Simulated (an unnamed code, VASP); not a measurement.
**MgSe: VASP beside the unnamed code**

The input INCAR:

```
ALGO     = Normal         # electronic algorithm
EDIFF    = 1E-6           # SCF threshold, eV
ENCUT    = 600            # plane-wave cutoff, eV
GGA      = PS             # functional
GGA_COMPAT= False        
ISIF     = 2              # what is computed and relaxed
ISMEAR   = 0              # smearing method
LASPH    = True           # aspherical terms in the spheres
LCHARG   = False          # write CHGCAR
LREAL    = False          # projectors in reciprocal space
LWAVE    = False          # write WAVECAR
NBANDS   = 16             # bands
NELM     = 120            # most SCF steps
PREC     = Accurate       # precision mode
SIGMA    = 0.1            # smearing width, eV
```

File KPOINTS:

```
k-points
0
Gamma
  4 4 4
```

File POSCAR:

```
MgSe
1.0
    4.1052222579      0.0000000000      0.0000000000
    0.0000000000      5.8056610184      0.0000000000
    0.0000000000      0.0000000000      4.2737238490
Mg Se
2 2
Direct
    0.0000000000      0.0000000000      0.0000000000
    0.5000000000      0.5000000000      0.4999899000
    0.5000000000      0.2500000000      0.0000000000
    0.0000000000      0.7500000000      0.4999899000
```

Input for the unnamed code:

```yaml
crystal:
  lattice:
    - [4.1052222579, 0.0, 0.0]
    - [0.0, 5.8056610184, 0.0]
    - [0.0, 0.0, 4.273723849]
  atoms:
    - { symbol: Mg, position: [0.0, 0.0, 0.0] }
    - { symbol: Se, position: [0.5, 0.25, 0.0] }
    - { symbol: Mg, position: [0.5, 0.5, 0.4999899] }
    - { symbol: Se, position: [0.0, 0.75, 0.4999899] }
basis:
  ecutwfc: 420
kpoints:
  mp_grid: { grid: [4, 4, 4] }
hamiltonian:
  xc: pbesol
  pseudopotentials: { kind: paw, paw: { folder: soft_1 } }
scf:
  occupations: { method: gaussian, width: 0.1 }
output:
  forces: true
  stress: true
  eigenvalues: true
```

Alike in both runs: task single point; functional PBEsol; k mesh 4 × 4 × 4; occupations gaussian, width 0.1 eV; no spin polarisation.

|  | VASP | unnamed code |
| --- | --- | --- |
| version | VASP 6.6.1 | unnamed code |
| potentials or method | VASP PAW PBE potentials, release 64 (Mg, Se), cutoff 600 eV | scalar-relativistic, plane waves, PAW |
| valence electrons in the cell | 16 | 52 |

The unnamed code gave:

```
gap on the k mesh at the Fermi level (eV) : 2.57
least direct gap on the mesh (eV)         : 2.57
pressure (GPa)                            : 1.5
rms of the force components (eV/Å)        : 0.152
```

Q: Estimate VASP's values.

A: gap on the k mesh at the Fermi level (eV): 2.57; least direct gap on the mesh (eV): 2.57; pressure (GPa): 1.5; rms of the force components (eV/Å): 0.154.

VASP's potentials were made for PBE, not for PBEsol, and the unnamed code warns of the same on its side. With one functional, cell and mesh, what is left measures potentials, basis and numerics. VASP's potentials hold 16 valence electrons a cell and the unnamed code's 52, so a difference there can come from the potentials and not from the codes. The unnamed code's warnings: structure snapped to symmetry.

Time and hardware:

|  | VASP | unnamed code |
| --- | --- | --- |
| wall time | not given | 1.1 s |
| run on | 1 core | 4 threads |
| processor | AMD EPYC 7R13 | Intel Xeon 6975P-C (Granite Rapids) |
| launch command | `mpirun -np 1 vasp_std > vasp.out` | `dft run input.yaml --threads 4 --pin off --max-ram 10240MiB --backend cpu --events-out ev --progress --plain --runs-dir out` |

Each run was timed once on a host shared with other jobs, which can slow it. A time includes anything else that the run computed. The unnamed code was a development build.
